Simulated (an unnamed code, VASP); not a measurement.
TlZnCl3: VASP beside the unnamed code

File POSCAR:

```
TlZnCl3
1.0
    4.8068345412      0.0000000000      0.0000000000
    0.0000000000      4.8068345412      0.0000000000
    0.0000000000      0.0000000000      4.8068345412
Tl Zn Cl
1 1 3
Direct
    0.0000000000      0.0000000000      0.0000000000
    0.5000000000      0.5000000000      0.5000000000
    0.5000000000      0.5000000000      0.0000000000
    0.5000000000      0.0000000000      0.5000000000
    0.0000000000      0.5000000000      0.5000000000
```

INCAR.step1

```
PREC     = Accurate       # precision mode
ENCUT    = 520            # plane-wave cutoff, eV
ISMEAR   = 0              # smearing method
SIGMA    = 0.01           # smearing width, eV
LREAL    = F              # projectors in reciprocal space
LASPH    = T              # aspherical terms in the spheres
NELM     = 80             # most SCF steps
NBANDS   = 31             # bands
GGA      = PE             # functional
ALGO     = Normal         # electronic algorithm
EDIFF    = 1E-4           # SCF threshold, eV
LWAVE    = T              # write WAVECAR
LCHARG   = F              # write CHGCAR
```

Contents of INCAR.step2:

```
PREC     = Accurate       # precision mode
ENCUT    = 520            # plane-wave cutoff, eV
EDIFF    = 1E-7           # SCF threshold, eV
ISMEAR   = 0              # smearing method
SIGMA    = 0.01           # smearing width, eV
LREAL    = F              # projectors in reciprocal space
LASPH    = T              # aspherical terms in the spheres
NELM     = 80             # most SCF steps
ALGO     = Normal         # electronic algorithm
ISIF     = 2              # what is computed and relaxed
LWAVE    = F              # write WAVECAR
LCHARG   = T              # write CHGCAR
METAGGA  = R2SCAN         # meta-GGA
LMIXTAU  = T            
LELF     = T              # ELF
LVHAR    = T            
NBANDS   = 31             # bands
ISTART   = 1
```

KPOINTS

```
regular mesh
0
Gamma
  4 4 4
```

Input for the unnamed code:

```yaml
crystal:
  lattice:
    - [4.8068345412, 0.0, 0.0]
    - [0.0, 4.8068345412, 0.0]
    - [0.0, 0.0, 4.8068345412]
  atoms:
    - { symbol: Tl, position: [0.0, 0.0, 0.0] }
    - { symbol: Zn, position: [0.5, 0.5, 0.5] }
    - { symbol: Cl, position: [0.5, 0.5, 0.0] }
    - { symbol: Cl, position: [0.5, 0.0, 0.5] }
    - { symbol: Cl, position: [0.0, 0.5, 0.5] }
kpoints:
  mp_grid: { grid: [4, 4, 4] }
hamiltonian:
  xc: r2scan
scf:
  occupations: { method: fixed }
  n_extra_bands: 5
output:
  forces: true
  stress: true
  eigenvalues: true
```

Alike in both runs: task single point; functional r2SCAN; k mesh 4 × 4 × 4; no spin polarisation.

```csv
,VASP,unnamed code
version,VASP 6.6.1,unnamed code
potentials or method,"VASP PAW PBE potentials, release 64 (Tl_d, Zn, Cl)","plane waves, PAW"
plane-wave cutoff (eV),520,500
occupations,"gaussian, width 0.01 eV",fixed
valence electrons in the cell,46,46
```

VASP gave:

| Item | Value |
| --- | --- |
| gap on the k mesh at the Fermi level (eV) | 2.43 |
| pressure (GPa) | 3.3 |

Task: Estimate the unnamed code's values.

Result: gap on the k mesh at the Fermi level (eV): 2.41; pressure (GPa): 3.2.

VASP's potentials were made for PBE, not for r2SCAN.

Neither program's run includes spin-orbit coupling.

Time and hardware:

- unnamed code: 3.1 s of wall time on 2 threads of an Arm Neoverse V2, started by `dft run input.yaml --threads 2 --pin off --max-ram 3686MiB --backend cpu --events-out ev --progress --plain --runs-dir out`.

Each time is that of a single run on a host shared with other jobs, which can slow it. A time includes anything else that the run computed. The unnamed code was a development build.
